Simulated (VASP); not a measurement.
# Si16HC16 (a cell with a defect) in VASP: a series of runs

Si16HC16 (a cell with a defect) is run at these levels: PBE; tasks: single point.

All numbers are computed with VASP 6.6.1; they aren't measurements. Logs are shortened: lines on timing, memory, paths and dates and some standing lists are left out, and cuts for length are marked.

### 1 The cell of the first run

The cell holds a defect, 33 atoms: a = 7.586 Å, b = 7.586 Å, c = 7.586 Å, α = 109.47°, β = 109.47°, γ = 109.47°.

### 2 Single point, PBE

INCAR reads:

```
ALGO = Normal
EDIFF = 1E-6
ENCUT = 520
GGA = PE
GGA_COMPAT = False
ISIF = 2
ISMEAR = -1
LASPH = True
LCHARG = False
LREAL = Auto
LWAVE = False
NBANDS = 86
NELECT = 128.0
NELM = 120
PREC = Accurate
SIGMA = 0.01
```

KPOINTS reads:

```
Automatic mesh
0
Gamma
  1 1 1
  0.25 0.25 0.25
```

POSCAR reads:

```
Si16HC16
1.0
   -4.3797050000      4.3797050000     -4.3797050000
    4.3797050000      4.3797050000      4.3797050000
    4.3797050000     -4.3797050000     -4.3797050000
Si C H
16 16 1
Direct
   -0.0033949775     -0.0027484728      0.7474746587
    0.0013629913      0.2490675742      0.5006371434
    0.0108374879      0.5071856438      0.2577941893
    0.0015300117      0.7490811596     -0.0003263918
    0.2489349168     -0.0014572899      0.4960669725
    0.2513840544      0.2491485157      0.2490119768
    0.2484314583      0.5009151301     -0.0006612317
    0.2523228163      0.7499764254      0.7513337085
    0.5011700560     -0.0030544295      0.2499836176
    0.4751749262      0.2490268180     -0.0150596901
    0.4995250822      0.4996796588      0.7466333920
    0.5015876640      0.7491439492      0.4997273789
    0.7526841420     -0.0088686338     -0.0001980727
    0.7472749877      0.2492154152      0.7481750483
    0.7533008502      0.5012967768      0.5021882752
    0.7514405651      0.7482290474      0.2504722350
    0.0022228666     -0.0012134379     -0.0010032639
   -0.0021880469      0.2491033072      0.7521805692
    0.0035137070      0.5006915991      0.5022629378
    0.0004156673      0.7480435326      0.2482008491
    0.2450626241     -0.0042490305      0.7434303224
    0.2509224936      0.2491212308      0.4984420184
    0.2526161009      0.4994572694      0.2493260391
    0.2512053894      0.7504700659      0.0004029952
    0.5008992615     -0.0002022967      0.5017280844
    0.5032659734      0.2491025080      0.2463636249
    0.4983634743      0.5023127128     -0.0032313820
    0.5014764693      0.7501568028      0.7492731816
    0.7519166245     -0.0024863547      0.2507101506
    0.7497814351      0.2491447483      0.0160385231
    0.7502348902      0.4985151968      0.7510814085
    0.7498326942      0.7477320961      0.4990269893
    0.6909544136      0.2502093178      0.1454021447
```

Potentials or basis: VASP PAW PBE potentials, release 64 (Si, C, H).

Launch:

```console
cat potpaw_PBE.64/Si/POTCAR potpaw_PBE.64/C/POTCAR potpaw_PBE.64/H/POTCAR > POTCAR
mpirun -np 1 vasp_std > vasp.out
```

OUTCAR:

```text
EDIFF = 1E-6
   ENCUT = 520
   GGA = PE
   ISIF = 2
   ISMEAR = -1
   LASPH = True
   LREAL = Auto
   NELECT = 128.0
   NELM = 120
   PREC = Accurate

 ion  position               nearest neighbor table
   1  0.997  0.997  0.747-  32 1.88  17 1.89  18 1.90  21 1.90  10 2.97  12 3.07  15 3.07  13 3.07
                            16 3.08   2 3.09   4 3.10  14 3.10   6 3.11   8 3.12   7 3.12   5 3.12
   2  0.001  0.249  0.501-  22 1.90  29 1.90  19 1.90  18 1.92   5 3.09  11 3.09   1 3.09   7 3.09
                             9 3.10  15 3.10  16 3.10   8 3.10  13 3.10   3 3.10   6 3.11  14 3.11
   3  0.011  0.507  0.258-  23 1.88  20 1.88  19 1.89  30 1.93  12 3.04   5 3.04   8 3.06   7 3.07
                             6 3.09   4 3.10  16 3.10   2 3.10  15 3.11
   4  0.002  0.749  1.000-  24 1.89  20 1.89  17 1.89  31 1.90  13 3.04   7 3.07   5 3.07  15 3.08
                             8 3.09   9 3.09  14 3.10   6 3.10   3 3.10   1 3.10  16 3.10  11 3.11
   5  0.249  0.999  0.496-  20 1.89  22 1.89  21 1.89  25 1.89  10 3.03   3 3.04   4 3.07  16 3.08
                             6 3.08   2 3.09   9 3.09  14 3.09  11 3.10  12 3.11   1 3.12   8 3.12
   6  0.251  0.249  0.249-  22 1.89  23 1.89  17 1.90  26 1.92  10 3.03  11 3.08   5 3.08   3 3.09
                            13 3.09  12 3.10   4 3.10   7 3.11   1 3.11   2 3.11  15 3.11   9 3.11
   7  0.248  0.501  0.999-  24 1.88  23 1.89  18 1.90  27 1.90  10 2.97   4 3.07   9 3.07   3 3.07
                             8 3.08   2 3.09  12 3.10  14 3.10   6 3.11  16 3.12   1 3.12  11 3.12
   8  0.252  0.750  0.751-  19 1.89  24 1.89  28 1.89  21 1.90   3 3.06   7 3.08  11 3.08   9 3.09
                            15 3.09   4 3.09  10 3.10  13 3.10  12 3.10   2 3.10   1 3.12   5 3.12
   9  0.501  0.997  0.250-  24 1.89  29 1.90  25 1.90  26 1.92   7 3.07  12 3.08  14 3.09   5 3.09
                             8 3.09  16 3.09   4 3.09   2 3.10  13 3.11   6 3.11  15 3.12
  10  0.475  0.249  0.985-  33 1.68  27 1.84  21 1.84  26 1.92  30 2.02   1 2.97   7 2.97   6 3.03
                             5 3.03  11 3.03   8 3.10  16 3.10
  11  0.500  0.500  0.747-  28 1.89  22 1.89  31 1.89  27 1.89  10 3.03  13 3.04  12 3.07   8 3.08
                             6 3.08   2 3.09  14 3.09  15 3.09   5 3.10   4 3.11   7 3.12  16 3.12
  12  0.502  0.749  0.500-  32 1.89  28 1.89  23 1.89  25 1.90   3 3.04   1 3.07  11 3.07   9 3.08
                            16 3.09  15 3.09   6 3.10  14 3.10  13 3.10   7 3.10   8 3.10   5 3.11
  13  0.753  0.991  1.000-  17 1.88  28 1.88  29 1.89  30 1.93   4 3.04  11 3.04  16 3.06   1 3.07
                             6 3.09  12 3.10   8 3.10   2 3.10   9 3.11
  14  0.747  0.249  0.748-  31 1.88  25 1.88  18 1.89  30 2.03  15 3.09  11 3.09   9 3.09   5 3.09
                             4 3.10  12 3.10   7 3.10   1 3.10   2 3.11
  15  0.753  0.501  0.502-  32 1.89  19 1.90  31 1.90  26 1.92   1 3.07   4 3.08  14 3.09  11 3.09
                            16 3.09   8 3.09  12 3.09   2 3.10   6 3.11   3 3.11   9 3.12
  16  0.751  0.748  0.250-  29 1.89  32 1.89  20 1.89  27 1.90  13 3.06   1 3.08   5 3.08  15 3.09
                             9 3.09  12 3.09  10 3.10   3 3.10   2 3.10   4 3.10   7 3.12  11 3.12
  17  0.002  0.999  0.999-  13 1.88   1 1.89   4 1.89   6 1.90
  18  0.998  0.249  0.752-  14 1.89   7 1.90   1 1.90   2 1.92
  19  0.004  0.501  0.502-   8 1.89   3 1.89   2 1.90  15 1.90
  20  0.000  0.748  0.248-   3 1.88   5 1.89   4 1.89  16 1.89
  21  0.245  0.996  0.743-  10 1.84   5 1.89   1 1.90   8 1.90
  22  0.251  0.249  0.498-  11 1.89   5 1.89   6 1.89   2 1.90
  23  0.253  0.499  0.249-   3 1.88   7 1.89  12 1.89   6 1.89
  24  0.251  0.750  0.000-   7 1.88   9 1.89   4 1.89   8 1.89
  25  0.501  1.000  0.502-  14 1.88   5 1.89  12 1.90   9 1.90
  26  0.503  0.249  0.246-   9 1.92  15 1.92   6 1.92  10 1.92
  27  0.498  0.502  0.997-  10 1.84  11 1.89   7 1.90  16 1.90
  28  0.501  0.750  0.749-  13 1.88  11 1.89  12 1.89   8 1.89
  29  0.752  0.998  0.251-  16 1.89  13 1.89   2 1.90   9 1.90
  30  0.750  0.249  0.016-  33 1.20  13 1.93   3 1.93  10 2.02  14 2.03
  31  0.750  0.499  0.751-  14 1.88  11 1.89   4 1.90  15 1.90
  32  0.750  0.748  0.499-   1 1.88  15 1.89  12 1.89  16 1.89
  33  0.691  0.250  0.145-  30 1.20  10 1.68

  LATTYP: Found a body centered cubic cell.
 ALAT       =     8.7594100000

  Lattice vectors:

 A1 = (  -4.3797050000,   4.3797050000,  -4.3797050000)
 A2 = (   4.3797050000,   4.3797050000,   4.3797050000)
 A3 = (   4.3797050000,  -4.3797050000,  -4.3797050000)

Analysis of symmetry for initial positions (statically):
=====================================================================
 Subroutine PRICEL returns:
 Original cell was already a primitive cell.

 Routine SETGRP: Setting up the symmetry group for a
 body centered cubic supercell.

 Subroutine GETGRP returns: Found  1 space group operations
 (whereof  1 operations were pure point group operations)
 out of a pool of 48 trial point group operations.

The static configuration has the point symmetry C_1 .

Analysis of symmetry for dynamics (positions and initial velocities):
=====================================================================
 Subroutine PRICEL returns:
 Original cell was already a primitive cell.
[... 112 lines left out ...]
     0.114162940  0.000000000 -0.114162940     0.000000000  0.000000000  1.000000000

  Length of vectors
     0.161450778  0.161450778  0.161450778

  Shift w.r.t. Gamma in fractional coordinates (k-lattice)
     0.250000000  0.250000000  0.250000000

 Subroutine IBZKPT returns following result:
 ===========================================

 Found      1 irreducible k-points:

 Following reciprocal coordinates:
            Coordinates               Weight
  0.250000  0.250000  0.250000      2.000000
   k-points           NKPTS =      1   k-points in BZ     NKDIM =      1   number of bands    NBANDS=     86
   number of dos      NEDOS =    301   number of ions     NIONS =     33
   total plane-waves  NPLWV = 175616
   dimension x,y,z NGX =    56 NGY =   56 NGZ =   56
   dimension x,y,z NGXF=   112 NGYF=  112 NGZF=  112
   ions per type =              16  16   1
   NGX,Y,Z   is equivalent  to a cutoff of  12.27, 12.27, 12.27 a.u.
   NGXF,Y,Z  is equivalent  to a cutoff of  24.55, 24.55, 24.55 a.u.
 SYSTEM =  unknown system
   PREC   = accura    normal or accurate (medium, high low for compatibility)
   ISTART =      0    job   : 0-new  1-cont  2-samecut
   ICHARG =      2    charge: 1-file 2-atom 10-const
   ISPIN  =      1    spin polarized calculation?
   LNONCOLLINEAR =      F non collinear calculations
   LSORBIT =      F    spin-orbit coupling
   LASPH  =      T    aspherical Exc in radial PAW
   ENCUT  =  520.0 eV  38.22 Ry    6.18 a.u.  14.10 14.10 14.10*2*pi/ulx,y,z
   NELM   =    120;   NELMIN=  2; NELMDL= -5     # of ELM steps
   EDIFF  = 0.1E-05   stopping-criterion for ELM
   LREAL  =      T    real-space projection
   EDIFFG = 0.1E-04   stopping-criterion for IOM
   NSW    =      0    number of steps for IOM
   IBRION =     -1    ionic relax: 0-MD 1-quasi-New 2-CG
   NFREE  =      0    steps in history (QN), initial steepest desc. (CG)
   ISIF   =      2    stress and relaxation
   ISYM   =      2    0-nonsym 1-usesym 2-fastsym
   POTIM  = 0.5000    time-step for ionic-motion
   TEBEG  =    0.0;   TEEND  =   0.0 temperature during run
   PSTRESS=    0.0 pullay stress
   NELECT =     128.0000    total number of electrons
   NUPDOWN=      -1.0000    fix difference up-down
   EMIN   =  10.00;   EMAX   =-10.00  energy-range for DOS
   EFERMI =   0.00;   METHOD = LEGACY
   ISMEAR =    -1;   SIGMA  =   0.01  broadening in eV -4-tet -1-fermi 0-gaus
   EFERMI_NEDOS =   21; number of points for ismear=-14 and -15
   IALGO  =     38    algorithm
   IMIX   =      4    mixing-type and parameters
     AMIX     =   0.40;   BMIX     =  1.00
     AMIX_MAG =   1.60;   BMIX_MAG =  1.00
  volume/ion in A,a.u.               =      10.18        68.72
  Fermi-wavevector in a.u.,A,eV,Ry     =   1.186716  2.242567 19.161000  1.408294
  Thomas-Fermi vector in A             =   2.322882
   LORBIT       =      0    0 simple, 1 ext, 2 COOP (PROOUT), +10 PAW based schemes
   GGA     = PE    functional components
   LHFCALC =     F    Hartree Fock is set to
   AEXX    =    0.0000 exact exchange contribution
   IVDW    =     0    specifies the selected vdW correction
   LEPSILON=     F    determine dielectric tensor
   LRPA    =     F    only Hartree local field effects (RPA)
 non-spin polarized calculation
  energy-cutoff  :      520.00
  volume of cell :      336.04
 maximum number of plane-waves:      9024
 NGX is ok and might be reduce to    56

 number of electron     127.9999996 magnetization

 Free energy of the ion-electron system (eV)
  ---------------------------------------------------
  ext. energy  EPLUGINS =         0.00000000
  ---------------------------------------------------
  free energy    TOTEN  =      -249.42298502 eV

  energy without entropy =     -249.42298502  energy(sigma->0) =     -249.42298502

 E-fermi :   7.7461     XC(G=0): -11.2739

 val. band max:        7.4607033627   @ k =   0.2500   0.2500   0.2500
 cond. band min:      10.8810104309   @ k =   0.2500   0.2500   0.2500
 fundamental gap:      3.4203070682
 Fermi energy:         7.7461464833

 k-point     1 :       0.2500    0.2500    0.2500
  band No.  band energies     occupation
      1      -6.8404      2.00000
      2      -6.0955      2.00000
      3      -6.0641      2.00000
      4      -6.0528      2.00000
      5      -4.4243      2.00000
      6      -3.5096      2.00000
[... 68 lines left out ...]
     75      11.7859      0.00000
     76      11.8004      0.00000
 [bands above 76 left out]

------------------------ aborting loop because EDIFF is reached ----------------------------------------

  FORCE on cell =-STRESS in cart. coord.  units (eV):
  Direction    XX          YY          ZZ          XY          YZ          ZX
  --------------------------------------------------------------------------------------
  -------------------------------------------------------------------------------------
  Total       -8.8140227     -8.7566214     -6.0515426      2.7676613     -1.8153639      1.7996656
  in kB      -42.0233025    -41.7496259    -28.8524111     13.1955945     -8.6552518      8.5804060
  external PRESSURE =     -37.5417798 kB  Pullay stress =       0.0000000 kB

 VOLUME and BASIS-vectors are now :
 -----------------------------------------------------------------------------
  energy-cutoff  :      520.00
  volume of cell :      336.04
      direct lattice vectors                 reciprocal lattice vectors
    -4.379705000  4.379705000 -4.379705000     0.000000000  0.114162940 -0.114162940
     4.379705000  4.379705000  4.379705000     0.114162940  0.114162940  0.000000000
     4.379705000 -4.379705000 -4.379705000     0.114162940  0.000000000 -0.114162940

 POSITION                                       TOTAL-FORCE (eV/Angst)
 -----------------------------------------------------------------------------------
      3.27655      5.45878     -3.27089         0.007657     -0.023080     -0.009371
      3.27752     -1.09583     -1.10777         0.032133     -0.021295      0.011328
      3.30292      1.13973      1.04480         0.065836      0.085835     -0.075052
      7.65233     -1.09082     -1.10422         0.007567      0.003458     -0.003262
      5.45569      3.29096      1.11043         0.036683     -0.003302     -0.000629
      1.08081      1.10159     -1.10039         0.047073     -0.055530     -0.039136
[... 25 lines left out ...]
      2.17639      4.37330     -2.19479         0.006306     -0.007892     -0.001879
     -1.29351      3.48520     -2.56715        -0.948706      0.935704     -0.105223
 -----------------------------------------------------------------------------------
    total drift:                                0.043366      0.012615      0.013689

  FREE ENERGIE OF THE ION-ELECTRON SYSTEM (eV)
  ---------------------------------------------------
  free  energy   TOTEN  =      -249.4229850166 eV

  energy  without entropy=     -249.4229850166  energy(sigma->0) =     -249.42298502
```

It took 2 min on 1 thread of Intel Xeon 8481C, shared host; peak memory 0.4 GiB.

Results:

| Item | Value |
| --- | --- |
| Free energy | -249.4230 eV |
| Largest force | 1.337 eV/Å |

Forces on the atoms (eV/Å):
```
Si   0.008 -0.023 -0.009
Si   0.032 -0.021  0.011
Si   0.066  0.086 -0.075
Si   0.008  0.003 -0.003
Si   0.037 -0.003 -0.001
Si   0.047 -0.056 -0.039
Si   0.017  0.004 -0.007
Si   0.012 -0.025  0.010
Si   0.069  0.044  0.086
Si   0.233 -0.241 -0.066
Si   0.013 -0.046 -0.001
Si   0.008  0.003  0.000
Si  -0.091 -0.063 -0.073
Si  -0.008 -0.001  0.063
Si  -0.053 -0.065  0.087
Si   0.018 -0.019  0.013
C    0.007 -0.029  0.017
C    0.045 -0.047 -0.014
C    0.009 -0.024  0.029
C    0.020  0.005  0.010
C    0.030  0.011 -0.015
C    0.068 -0.069  0.007
C    0.038 -0.009  0.014
C    0.005  0.002 -0.009
C    0.017 -0.018 -0.008
C    0.229 -0.226  0.191
C   -0.002 -0.019 -0.011
C   -0.008 -0.008  0.005
C    0.023 -0.009  0.024
C    0.039 -0.046 -0.130
C    0.007 -0.017  0.002
C    0.006 -0.008 -0.002
H   -0.949  0.936 -0.105
```

Levels at points of the mesh, in eV from the Fermi level:
| k point | band 60 | band 61 | band 62 | band 63 | band 64 | band 65 | band 66 | band 67 | band 68 | band 69 |
| --- | --- | --- | --- | --- | --- | --- | --- | --- | --- | --- |
| (0.25, 0.25, 0.25) | -0.33 | -0.31 | -0.30 | -0.29 | -0.29 | 3.13 | 3.64 | 3.85 | 3.93 | 3.93 |

Caveat: the k points lie up to 1.01 Å⁻¹ apart, too coarse for converged energies, forces and pressures; the cell carries a net charge on a neutralising background, which shifts energy and pressure; the cell is charged against a uniform background, so pressure and absolute levels hang on convention.

### 3 Single point, PBE

INCAR reads:

```
SYSTEM = Si16HC16
  PREC = Accurate
  ENCUT = 520
  EDIFF = 1E-6
  ISMEAR = -1
  SIGMA = 0.01
  LREAL = Auto
  LASPH = .True.
  NELM = 120
  ALGO = Normal
  ISIF = 2
  LWAVE = .False.
  LCHARG = .True.
  GGA = PE
  LELF = .True.
  LVHAR = .True.
  NBANDS = 86
  NELECT = 128.0
  GGA_COMPAT = .False.
```

KPOINTS is that of step 2.

POSCAR reads:

```
Si16HC16
1.0
   -4.3797050000      4.3797050000     -4.3797050000
    4.3797050000      4.3797050000      4.3797050000
    4.3797050000     -4.3797050000     -4.3797050000
Si C H
16 16 1
Direct
   -0.0026691295     -0.0023546106      0.7472668821
   -0.0004297093      0.2491244273      0.4994698273
    0.0139895267      0.5116140242      0.2578930544
    0.0009195825      0.7484532634     -0.0014069441
    0.2489828653      0.0000410987      0.4976487001
    0.2489764722      0.2491212308      0.2495533375
    0.2486836442      0.5005371366     -0.0012605872
    0.2503843295      0.7494743367      0.7499845309
    0.4988605397     -0.0020023038      0.2483433245
    0.4801087060      0.2492913335     -0.0084017074
    0.4980413064      0.4981415415      0.7467046296
    0.5014588882      0.7496281142      0.4991034784
    0.7516727725     -0.0136787752     -0.0047797740
    0.7473070675      0.2489116276      0.7446501534
    0.7499854442      0.5001468135      0.4994670874
    0.7500383017      0.7487797694      0.2496410146
    0.0017065076     -0.0023301798     -0.0020758247
   -0.0025839640      0.2490615236      0.7509832283
    0.0006820094      0.5000469210      0.4990507352
    0.0002324357      0.7501879693      0.2483336206
    0.2468093171     -0.0025748310      0.7456198534
    0.2487234871      0.2491053621      0.4987599621
    0.2529536807      0.5004727487      0.2493271807
    0.2500607918      0.7494612080     -0.0009403601
    0.4998692834     -0.0001357397      0.5006215030
    0.4987197768      0.2491252265      0.2470831940
    0.4984438450      0.5009460683     -0.0026677596
    0.4991861324      0.7480525515      0.7472269251
    0.7497636256     -0.0018060577      0.2480225266
    0.7537666350      0.2492602812      0.0087647456
    0.7490659759      0.4981773887      0.7499014203
    0.7497007219      0.7487115000      0.4987040223
    0.7249141209      0.2469327272      0.1428346201
```

Potentials or basis: VASP PAW PBE potentials, release 64 (Si, C, H).

Launch:

```console
cat potpaw_PBE.64/Si/POTCAR potpaw_PBE.64/C/POTCAR potpaw_PBE.64/H/POTCAR > POTCAR
mpirun -np 1 vasp_std > vasp.out
```

Wall time 74 s (1 thread of Intel Xeon (Emerald Rapids), shared host); peak memory 0.4 GiB.

It converged, with:

| Quantity | Value |
| --- | --- |
| Free energy | -249.5974 eV |
| Largest force | 0.049 eV/Å |

Forces in eV/Å, atoms in the order of the input:
```
Si   0.003  0.003 -0.004
Si  -0.002  0.000  0.002
Si   0.001 -0.001 -0.001
Si   0.007  0.000  0.002
Si   0.001 -0.002 -0.004
Si  -0.003  0.001  0.006
Si   0.001  0.001 -0.003
Si  -0.001  0.003  0.000
Si   0.001  0.005  0.003
Si   0.001  0.000 -0.002
Si   0.007 -0.001 -0.005
Si   0.003 -0.003  0.001
Si   0.001 -0.004 -0.002
Si   0.000  0.002 -0.005
Si  -0.005  0.003  0.003
Si  -0.003  0.000  0.001
C    0.012 -0.003  0.006
C   -0.007  0.010 -0.008
C   -0.011  0.009  0.002
C   -0.005  0.006  0.007
C    0.004 -0.001 -0.003
C   -0.006 -0.006  0.010
C    0.008 -0.009  0.003
C   -0.009  0.002  0.003
C    0.005 -0.014 -0.004
C    0.007 -0.001 -0.010
C    0.002 -0.001 -0.007
C    0.004  0.000  0.000
C    0.003  0.002 -0.001
C   -0.030  0.032  0.022
C    0.004 -0.008 -0.002
C   -0.014 -0.001  0.001
H    0.022 -0.023 -0.013
```

Levels at points of the mesh, in eV from the Fermi level:
```csv
k point,band 62,band 63,band 64,band 65,band 66,band 67
"(0.25, 0.25, 0.25)",-0.31,-0.29,-0.29,3.20,3.72,3.86
```

Caveat: the k points lie up to 1.01 Å⁻¹ apart, too coarse for converged energies, forces and pressures; the cell carries a net charge on a neutralising background, which shifts energy and pressure; the cell is charged against a uniform background, so pressure and absolute levels hang on convention.
